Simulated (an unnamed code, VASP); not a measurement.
# CuAu3 in VASP and in the unnamed code

File INCAR:

```
SYSTEM = CuAu3
  PREC = Accurate
  ENCUT = 610
  EDIFF = 1E-8
  ISMEAR = -1
  SIGMA = 0.05
  LREAL = .False.
  LASPH = .True.
  NELM = 120
  ALGO = Normal
  ISIF = 2
  LWAVE = .False.
  LCHARG = .False.
  GGA = CA
  LEFG = .True.
  NBANDS = 46
  GGA_COMPAT = .False.
```

The input KPOINTS:

```
Automatic mesh
0
Gamma
  9 9 9
  0 0 0
```

POSCAR

```
CuAu3
1.0
    4.0063583840      0.0000000000      0.0000000000
    0.0000000000      4.0063583840      0.0000000000
    0.0000000000      0.0000000000      4.0063583840
Cu Au
1 3
Direct
    0.0000000000      0.0000000000      0.0000000000
    0.0000000000      0.5000000000      0.5000000000
    0.5000000000      0.0000000000      0.5000000000
    0.5000000000      0.5000000000      0.0000000000
```

Input for the unnamed code:

```yaml
crystal:
  lattice:
    - [4.006358384, 0.0, 0.0]
    - [0.0, 4.006358384, 0.0]
    - [0.0, 0.0, 4.006358384]
  atoms:
    - { symbol: Cu, position: [0.0, 0.0, 0.0] }
    - { symbol: Au, position: [0.0, 0.5, 0.5] }
    - { symbol: Au, position: [0.5, 0.0, 0.5] }
    - { symbol: Au, position: [0.5, 0.5, 0.0] }
kpoints:
  mp_grid: { grid: [9, 9, 9] }
scf:
  occupations: { method: fermi_dirac, width: 0.05 }
hamiltonian:
  xc: lda
  pseudopotentials: { kind: paw }
output:
  forces: true
  stress: true
  eigenvalues: true
  efg: { contact_densities: true }
```

Change from the starting cell: volume scaled by 1.02, PAW files.

Alike in both runs: task electric field gradients; functional LDA; k mesh 9 × 9 × 9; occupations fermi-dirac, width 0.05 eV; no spin polarisation.

|  | VASP | unnamed code |
| --- | --- | --- |
| version | VASP 6.6.1 | unnamed code |
| potentials or method | VASP PAW LDA potentials, release 64 (Cu_sv_GW, Au_sv_GW) | PAW with the unnamed code's default frozen-core files, scalar-relativistic |
| plane-wave cutoff (eV) | 610 | 420 |
| valence electrons in the cell | 76 | 76 |

VASP gave:

| Property | Result |
| --- | --- |
| size of Vzz on the site where it differs most (V/Å²) | 55.8 |

Problem. What did the unnamed code give for the same quantities?

Solution. Size of Vzz on the site where it differs most (V/Å²): 45.4.

LDA's correlation is that of Perdew and Zunger in VASP and of Perdew and Wang (1992) in the unnamed code.

Neither program's run includes spin-orbit coupling.

Cost of the runs:

- unnamed code: 12 s of wall time on 1 thread of an Arm Neoverse N1, started by `dft run input.yaml --threads 1 --pin off --max-ram 4096MiB --backend cpu --events-out ev --progress --plain --runs-dir out`.

Each time is that of a single run on a shared host, so it is rough. A time includes anything else that the run computed. The unnamed code was a development build. These times show the scale of the cost.
